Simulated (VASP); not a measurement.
Wanted: the native input for a VASP 6.6.1 run.

```
Task                   : single point
Functional             : PBE
Potentials or basis    : VASP PAW PBE potentials, release 64 (Al, N)
Cutoff                 : 520 eV
k mesh                 : 8 × 6 × 1
Occupations            : gaussian, width 0.03 eV
Spin                   : no spin polarisation
Dipole correction      : yes
Further INCAR settings : ALGO = Normal; EDIFF = 1e-06; NBANDS = 36; NELMDL = -8
```

The structure of AlN lies in POSCAR:

```
AlN
1.0
    3.1130547311      0.0000000000      0.0000000000
    0.0000000000      4.4025242234      0.0000000000
    0.0000000000      0.0000000000     29.7571509603
Al N
6 6
Direct
    0.0000000000      0.0379690597      0.3760829531
    0.5000000000      0.4950558552      0.4198350865
    0.0000000000     -0.0052330270      0.4743940146
    0.5000000000      0.4947669805      0.5256059868
    0.0000000000     -0.0049441325      0.5801649117
    0.5000000000      0.5379691515      0.6239170523
    0.5000000000      0.2358310338      0.3696590448
    0.0000000000      0.7410754594      0.4212254523
    0.5000000000      0.2453014631      0.4736828504
    0.0000000000      0.7453014770      0.5263171468
    0.5000000000      0.2410755092      0.5787745501
    0.0000000000      0.7358311701      0.6303409552
```

These files were run (other wordings do the same):

INCAR

```
SYSTEM = AlN
PREC = Accurate
ENCUT = 520
EDIFF = 1E-6
ISMEAR = 0
SIGMA = 0.03
LREAL = .False.
LASPH = .True.
NELM = 120
ALGO = Normal
ISIF = 2
LWAVE = .False.
LCHARG = .True.
LDIPOL = .True.
IDIPOL = 3
DIPOL = 0.5 0.5 0.500
GGA = PE
LELF = .True.
LVHAR = .True.
LVACPOTAV = .True.
NBANDS = 36
GGA_COMPAT = .False.
NELMDL = -8
```

KPOINTS

```
regular mesh
0
Gamma
  8 6 1
  0 0 0
```

Potentials or basis: VASP PAW PBE potentials, release 64 (Al, N).

Command:

```console
$ cat potpaw_PBE.64/Al/POTCAR potpaw_PBE.64/N/POTCAR > POTCAR
$ mpirun -np 1 vasp_std > vasp.out
```

Results of the run:

```yaml
Largest_force: 0.009 eV/Å
Band_gap_on_the_k_mesh: 2.57 eV (least direct gap 2.85 eV)
```

Run time: 18 min on 1 thread of Oxide Virtual Turin-like Processor, with other jobs on the host, peak memory 0.55 GiB.
